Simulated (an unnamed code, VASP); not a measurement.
## Two plane-wave programs on MgCd3Se4

```
Mg Cd Se
1.0
    -3.57644    3.57644    3.57644
     3.57644   -3.57644    3.57644
     3.57644    3.57644   -3.57644
Mg Cd Se
1 3 4
Direct
  0.00000 0.00000 0.00000
  0.00000 0.50000 0.50000
  0.50000 0.00000 0.50000
  0.50000 0.50000 0.00000
  0.41080 0.41080 0.41080
  0.58920 0.00000 0.00000
  0.00000 0.00000 0.58920
  0.00000 0.58920 0.00000
```

Change from the starting cell: species swapped into the TaTl3S4 type (I-43m, No. 217).

Alike in both runs: functional PBE; k mesh 2 × 2 × 2; occupations gaussian, width 0.15 eV; no spin polarisation.

The unnamed code relaxed the structure, and its values are those at the end. VASP's run is a single point on that final structure, the one shown.

|  | VASP | unnamed code |
| --- | --- | --- |
| version | VASP 6.6.1 | unnamed code |
| potentials or method | VASP PAW PBE potentials, release 64 (Mg, Cd, Se), cutoff 600 eV | scalar-relativistic, plane waves, PAW |
| valence electrons in the cell | 62 | 134 |

VASP gave:

- gap on the k mesh at the Fermi level (eV): none
- pressure (GPa): 0.1
- rms of the force components (eV/Å): 0.054

Q: Estimate the unnamed code's values.

A: gap on the k mesh at the Fermi level (eV): none; pressure (GPa): -0.1; rms of the force components (eV/Å): 0.054.

A gap of «none» marks a metal or a gap that the smearing closes. With one functional, cell and mesh, what is left measures potentials, basis and numerics. VASP's potentials hold 62 valence electrons a cell and the unnamed code's 134, so a difference there can come from the potentials and not from the codes.

The k mesh is coarse, so the values compare programs but aren't converged.

How long it took:

|  | unnamed code | VASP |
| --- | --- | --- |
| wall time | 19 s | not given |
| run on | 1 thread | 1 core |
| processor | Arm Neoverse V1 | Intel Xeon 6975P-C (Granite Rapids) |
| launch command | `dft run input.yaml --threads 1 --pin off --max-ram 2560MiB --backend cpu --events-out ev --progress --plain --runs-dir out` | `mpirun -np 1 vasp_std > vasp.out` |

Each time is that of a single run on a host shared with other jobs, which can slow it. The unnamed code's time covers its whole relaxation, of 5 steps. The unnamed code was a development build. These times show the scale of the cost.
